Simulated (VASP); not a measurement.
# GdTiF2 (P6/mmm) in VASP: single point with PBE

Aim: the single point of GdTiF2 with PBE.

All numbers are computed with VASP 6.6.1; they aren't measurements. Logs are shortened: lines on timing, memory, paths and dates and some standing lists are left out, and cuts for length are marked.

**1. The cell of the first run**

The structure is hexagonal, space group P6/mmm (No. 191). The conventional cell has a = 3.733 Å, b = 3.733 Å, c = 6.365 Å, α = 90.00°, β = 90.00°, γ = 120.00°. Gd (site symmetry 6/mmm) has 6 F at 2.16 Å within 2.9 Å. Ti (site symmetry 6/mmm) has 2 Gd at 3.18 Å and 6 Ti at 3.73 Å and 12 F at 3.84 Å within 4.2 Å. F (site symmetry -6m2) has 3 F at 2.16 Å and 3 Gd at 2.16 Å within 2.9 Å.

**2. Single point, PBE, collinear spin, ferromagnetic start**

Input file INCAR:

```
SYSTEM = GdTiF2
PREC     = Accurate       ! precision mode
ENCUT    = 520            ! plane-wave cutoff, eV
EDIFF    = 1E-6           ! SCF threshold, eV
ISMEAR   = 0              ! smearing method
SIGMA    = 0.1            ! smearing width, eV
LREAL    = .False.        ! projectors in reciprocal space
LASPH    = .True.         ! aspherical terms in the spheres
NELM     = 150            ! most SCF steps
ALGO     = Normal         ! electronic algorithm
ISIF     = 2              ! what is computed and relaxed
LWAVE    = .False.        ! write WAVECAR
LCHARG   = .False.        ! write CHGCAR
ISPIN    = 2              ! spin polarisation
MAGMOM   = 7 1 0 0        ! initial moments
LORBIT   = 11             ! projections on sites
LMAXMIX  = 6              ! l up to which the mixer works
GGA      = PE             ! functional
NBANDS   = 34             ! bands
```

Input file KPOINTS:

```
Automatic mesh
0
Gamma
  6 6 4
  0 0 0
```

Input file POSCAR:

```
GdTiF2
1.0
    3.7333597400      0.0000000000      0.0000000000
   -1.8666798700      3.2331843700      0.0000000000
    0.0000000000      0.0000000000      6.3648954800
Gd Ti F
1 1 2
Direct
    0.0000000000      0.0000000000      0.5000000000
    0.0000000000      0.0000000000      0.0000000000
    0.3333333300      0.6666666700      0.5000000000
    0.6666666700      0.3333333300      0.5000000000
```

Potentials or basis: VASP PAW PBE potentials, release 64 (Gd, Ti_sv, F).

On the command line:

```sh
$ cat potpaw_PBE.64/Gd/POTCAR potpaw_PBE.64/Ti_sv/POTCAR potpaw_PBE.64/F/POTCAR > POTCAR
$ mpirun -np 1 vasp_std > vasp.out
```

OUTCAR:

```text
SYSTEM = GdTiF2
   PREC = Accurate
   ENCUT = 520
   EDIFF = 1E-6
   ISMEAR = 0
   LREAL = .False.
   LASPH = .True.
   NELM = 150
   ISIF = 2
   ISPIN = 2
   LORBIT = 11
   GGA = PE

 ion  position               nearest neighbor table
   1  0.000  0.000  0.500-   3 2.16   4 2.16   3 2.16   4 2.16   4 2.16   3 2.16   2 3.18   2 3.18

   2  0.000  0.000  0.000-   1 3.18   1 3.18
   3  0.333  0.667  0.500-   1 2.16   1 2.16   1 2.16
   4  0.667  0.333  0.500-   1 2.16   1 2.16   1 2.16

  LATTYP: Found a hexagonal cell.
 ALAT       =     3.7333597400
 C/A-ratio  =     1.7048706589

  Lattice vectors:

 A1 = (   3.7333597400,   0.0000000000,   0.0000000000)
 A2 = (  -1.8666798700,   3.2331843700,   0.0000000000)
 A3 = (   0.0000000000,   0.0000000000,   6.3648954800)

Analysis of symmetry for initial positions (statically):
=====================================================================
 Subroutine PRICEL returns:
 Original cell was already a primitive cell.

 Routine SETGRP: Setting up the symmetry group for a
 hexagonal supercell.

 Subroutine GETGRP returns: Found 24 space group operations
 (whereof 24 operations were pure point group operations)
 out of a pool of 24 trial point group operations.

The static configuration has the point symmetry D_6h.

Analysis of symmetry for dynamics (positions and initial velocities):
=====================================================================
 Subroutine PRICEL returns:
 Original cell was already a primitive cell.

 Routine SETGRP: Setting up the symmetry group for a
 hexagonal supercell.

 Subroutine GETGRP returns: Found 24 space group operations
 (whereof 24 operations were pure point group operations)
 out of a pool of 24 trial point group operations.

The dynamic configuration has the point symmetry D_6h.

Analysis of structural, dynamic, and magnetic symmetry:
=====================================================================
 Subroutine PRICEL returns:
 Original cell was already a primitive cell.

 Routine SETGRP: Setting up the symmetry group for a
 hexagonal supercell.

 Subroutine GETGRP returns: Found 24 space group operations
 (whereof 24 operations were pure point group operations)
 out of a pool of 24 trial point group operations.

The overall configuration has the point symmetry D_6h.

 Subroutine INISYM returns: Found 24 space group operations
 (whereof 24 operations are pure point group operations),
 and found     1 'primitive' translations

----------------------------------------------------------------------------------------

                                     Primitive cell

  volume of cell :      76.8284

  direct lattice vectors                    reciprocal lattice vectors
     3.733359740  0.000000000  0.000000000     0.267855248  0.154646300  0.000000000
    -1.866679870  3.233184370  0.000000000     0.000000000  0.309292600  0.000000000
     0.000000000  0.000000000  6.364895480     0.000000000  0.000000000  0.157111771

  length of vectors
     3.733359740  3.733359735  6.364895480     0.309292600  0.309292600  0.157111771

  position of ions in fractional coordinates (direct lattice)
     0.000000000  0.000000000  0.500000000
     0.000000000  0.000000000  0.000000000
     0.333333330  0.666666670  0.500000000
     0.666666670  0.333333330  0.500000000

  ion indices of the primitive-cell ions
   primitive index   ion index
                 1           1
                 2           2
                 3           3
                 4           4

----------------------------------------------------------------------------------------

 KPOINTS: Automatic mesh

Automatic generation of k-mesh.
 Grid dimensions read from file:
 generate k-points for:    6    6    4

 Generating k-lattice:

  Cartesian coordinates                     Fractional coordinates (reciprocal lattice)
     0.044642541  0.025774383  0.000000000     0.166666667  0.000000000  0.000000000
     0.000000000  0.051548767  0.000000000     0.000000000  0.166666667  0.000000000
     0.000000000  0.000000000  0.039277943     0.000000000  0.000000000  0.250000000

  Length of vectors
     0.051548767  0.051548767  0.039277943

  Shift w.r.t. Gamma in fractional coordinates (k-lattice)
     0.000000000  0.000000000  0.000000000

 Subroutine IBZKPT returns following result:
 ===========================================

 Found     21 irreducible k-points:

 Following reciprocal coordinates:
            Coordinates               Weight
  0.000000  0.000000  0.000000      1.000000
  0.166667  0.000000  0.000000      6.000000
  0.333333  0.000000  0.000000      6.000000
  0.500000  0.000000  0.000000      3.000000
  0.166667  0.166667  0.000000      6.000000
  0.333333  0.166667  0.000000     12.000000
[... 13 lines left out ...]
  0.333333  0.166667  0.500000     12.000000
  0.333333  0.333333  0.500000      2.000000
   k-points           NKPTS =     21   k-points in BZ     NKDIM =     21   number of bands    NBANDS=     34
   number of dos      NEDOS =    301   number of ions     NIONS =      4
   total plane-waves  NPLWV =  37632
   dimension x,y,z NGX =    28 NGY =   28 NGZ =   48
   dimension x,y,z NGXF=    56 NGYF=   56 NGZF=   96
   ions per type =               1   1   2
   NGX,Y,Z   is equivalent  to a cutoff of  12.47, 12.47, 12.54 a.u.
   NGXF,Y,Z  is equivalent  to a cutoff of  24.94, 24.94, 25.07 a.u.
 SYSTEM =  GdTiF2
   PREC   = accura    normal or accurate (medium, high low for compatibility)
   ISTART =      0    job   : 0-new  1-cont  2-samecut
   ICHARG =      2    charge: 1-file 2-atom 10-const
   ISPIN  =      2    spin polarized calculation?
   LNONCOLLINEAR =      F non collinear calculations
   LSORBIT =      F    spin-orbit coupling
   LASPH  =      T    aspherical Exc in radial PAW
   ENCUT  =  520.0 eV  38.22 Ry    6.18 a.u.   6.94  6.94 11.83*2*pi/ulx,y,z
   NELM   =    150;   NELMIN=  2; NELMDL= -5     # of ELM steps
   EDIFF  = 0.1E-05   stopping-criterion for ELM
   LREAL  =      F    real-space projection
[... 7 lines left out ...]
   TEBEG  =    0.0;   TEEND  =   0.0 temperature during run
   PSTRESS=    0.0 pullay stress
   NELECT =      44.0000    total number of electrons
   NUPDOWN=      -1.0000    fix difference up-down
   EMIN   =  10.00;   EMAX   =-10.00  energy-range for DOS
   EFERMI =   0.00;   METHOD = LEGACY
   ISMEAR =     0;   SIGMA  =   0.10  broadening in eV -4-tet -1-fermi 0-gaus
   EFERMI_NEDOS =   21; number of points for ismear=-14 and -15
   IALGO  =     38    algorithm
   IMIX   =      4    mixing-type and parameters
     AMIX     =   0.40;   BMIX     =  1.00
     AMIX_MAG =   1.60;   BMIX_MAG =  1.00
  volume/ion in A,a.u.               =      19.21       129.62
  Fermi-wavevector in a.u.,A,eV,Ry     =   1.359519  2.569118 25.147528  1.848291
  Thomas-Fermi vector in A             =   2.486260
   LORBIT       =     11    0 simple, 1 ext, 2 COOP (PROOUT), +10 PAW based schemes
   GGA     = PE    functional components
   LHFCALC =     F    Hartree Fock is set to
   AEXX    =    0.0000 exact exchange contribution
   IVDW    =     0    specifies the selected vdW correction
   LEPSILON=     F    determine dielectric tensor
   LRPA    =     F    only Hartree local field effects (RPA)
 spin polarized calculation
 Gauss-broadening in eV      SIGMA  =   0.10
  energy-cutoff  :      520.00
  volume of cell :       76.83
 maximum number of plane-waves:      2082
 NGX is ok and might be reduce to    28
   NGX = 13   NGY = 13   NGZ = 23

 number of electron      43.9999977 magnetization       9.9873714

 number of electron      43.9999977 magnetization      10.0530303

 Free energy of the ion-electron system (eV)
  ---------------------------------------------------
  ext. energy  EPLUGINS =         0.00000000
  ---------------------------------------------------
  free energy    TOTEN  =       -29.11535989 eV

  energy without entropy =      -29.10267265  energy(sigma->0) =      -29.10901627

 E-fermi :   3.8160     XC(G=0):  -9.6324

 val. band max:        3.7979298317   @ k =   0.3333   0.1667   0.0000
 cond. band min:       3.8236965719   @ k =   0.5000   0.0000   0.5000
 fundamental gap:      0.0257667402
 Fermi energy:         3.8159667462

 spin component 1

 k-point     1 :       0.0000    0.0000    0.0000
  band No.  band energies     occupation
      1     -54.0026      1.00000
      2     -41.5309      1.00000
      3     -30.2809      1.00000
      4     -30.2601      1.00000
      5     -30.2601      1.00000
      6     -23.0814      1.00000
[... 26 lines left out ...]
     33       8.8790      0.00000
     34      10.8810      0.00000
[... 708 lines left out ...]
      3     -30.2850      1.00000
      4     -30.2850      1.00000
      5     -30.2743      1.00000
      6     -23.4607      1.00000
[... 26 lines left out ...]
     33       8.4090      0.00000
     34       8.4090      0.00000
 Fermi energy:         3.8159667462

 spin component 2

 k-point     1 :       0.0000    0.0000    0.0000
  band No.  band energies     occupation
      1     -52.2481      1.00000
      2     -38.4574      1.00000
      3     -28.5372      1.00000
      4     -28.5372      1.00000
      5     -28.4571      1.00000
      6     -22.9225      1.00000
[... 26 lines left out ...]
     33      10.4338      0.00000
     34      11.6491      0.00000
[... 709 lines left out ...]
      4     -28.5623      1.00000
      5     -28.4499      1.00000
      6     -23.1049      1.00000
[... 26 lines left out ...]
     33       9.7611      0.00000
     34       9.7810      0.00000

------------------------ aborting loop because EDIFF is reached ----------------------------------------

  FORCE on cell =-STRESS in cart. coord.  units (eV):
  Direction    XX          YY          ZZ          XY          YZ          ZX
  --------------------------------------------------------------------------------------
  -------------------------------------------------------------------------------------
  Total       12.9603237     12.9603236      3.8792858      0.0000000      0.0000000      0.0000000
  in kB      270.2743573    270.2743562     80.8985574      0.0000000      0.0000000      0.0000000
  external PRESSURE =     207.1490903 kB  Pullay stress =       0.0000000 kB

 VOLUME and BASIS-vectors are now :
 -----------------------------------------------------------------------------
  energy-cutoff  :      520.00
  volume of cell :       76.83
      direct lattice vectors                 reciprocal lattice vectors
     3.733359740  0.000000000  0.000000000     0.267855248  0.154646300  0.000000000
    -1.866679870  3.233184370  0.000000000     0.000000000  0.309292600  0.000000000
     0.000000000  0.000000000  6.364895480     0.000000000  0.000000000  0.157111771

 POSITION                                       TOTAL-FORCE (eV/Angst)
 -----------------------------------------------------------------------------------
      0.00000      0.00000      3.18245        -0.000000      0.000000     -0.000000
      0.00000      0.00000      0.00000        -0.000000      0.000000     -0.000000
     -0.00000      2.15546      3.18245         0.000000      0.000000     -0.000000
      1.86668      1.07773      3.18245        -0.000000     -0.000000      0.000000
 -----------------------------------------------------------------------------------
    total drift:                               -0.000000      0.000000      0.000000

  FREE ENERGIE OF THE ION-ELECTRON SYSTEM (eV)
  ---------------------------------------------------
  free  energy   TOTEN  =       -29.1153598940 eV

  energy  without entropy=      -29.1026726455  energy(sigma->0) =      -29.10901627

 total charge

# of ion       s       p       d       f       tot
--------------------------------------------------
    1        2.047   5.687   0.527   7.073  15.334
    2        2.199   5.992   1.890   0.000  10.081
    3        1.754   4.456   0.000   0.000   6.210
    4        1.754   4.456   0.000   0.000   6.210
--------------------------------------------------
tot          7.753  20.591   2.417   7.073  37.834

 magnetization (x)

# of ion       s       p       d       f       tot
--------------------------------------------------
    1        0.000  -0.076   0.071   6.827   6.822
    2        0.024   0.048   1.763   0.000   1.835
    3        0.001   0.034   0.000   0.000   0.035
    4        0.001   0.034   0.000   0.000   0.035
--------------------------------------------------
tot          0.027   0.039   1.834   6.827   8.728
```

Run time: 9.2 min. Hardware: 1 thread of Intel Xeon Platinum 8259CL at 2.50GHz (Skylake/Cascade Lake), shared host; peak memory 0.29 GiB.

What came out:

* Free energy: -29.1154 eV
* Pressure: 20.7 GPa
* Net moment: 10.05 μB per cell
* Site moments: Gd +6.82; Ti +1.83; F +0.04 μB
* Valence electrons inside the program's atomic spheres: Gd 15.33; Ti 10.08; F 6.21

Levels at points of the mesh, in eV from the Fermi level:
Spin up:
| k point | band 24 | band 25 | band 26 | band 27 | band 28 | band 29 | band 30 | band 31 |
| --- | --- | --- | --- | --- | --- | --- | --- | --- |
| (0.00, 0.00, 0.00) | -4.12 | -1.30 | 0.06 | 0.06 | 0.41 | 0.41 | 1.04 | 3.57 |
| (0.50, 0.00, 0.00) | -2.06 | -0.91 | -0.58 | -0.07 | 0.10 | 0.99 | 1.80 | 2.95 |
| (0.00, 0.00, 0.50) | -3.29 | -1.71 | -0.36 | 0.06 | 0.06 | 0.62 | 0.62 | 3.07 |
| (0.50, 0.00, 0.50) | -1.25 | -0.58 | -0.20 | 0.01 | 0.22 | 0.43 | 0.99 | 2.13 |
Spin down:
```tsv
k point	band 14	band 15	band 16	band 17	band 18	band 19	band 20	band 21
(0.00, 0.00, 0.00)	-6.00	-4.70	-4.70	-3.05	0.49	0.65	0.65	0.70
(0.50, 0.00, 0.00)	-6.79	-6.40	-6.28	-0.71	0.40	0.68	0.70	0.74
(0.00, 0.00, 0.50)	-6.00	-4.70	-4.70	-2.02	-0.76	0.64	0.64	0.65
(0.50, 0.00, 0.50)	-6.79	-6.40	-6.28	0.22	0.25	0.64	0.66	0.75
```

Caveat: spin-orbit coupling is left out, which moves the levels of the heavy elements; a cell with one magnetic atom can't hold antiferromagnetic order, which such compounds often take; without U or exact exchange the f levels are misplaced, which can close gaps and shift moments and volumes.
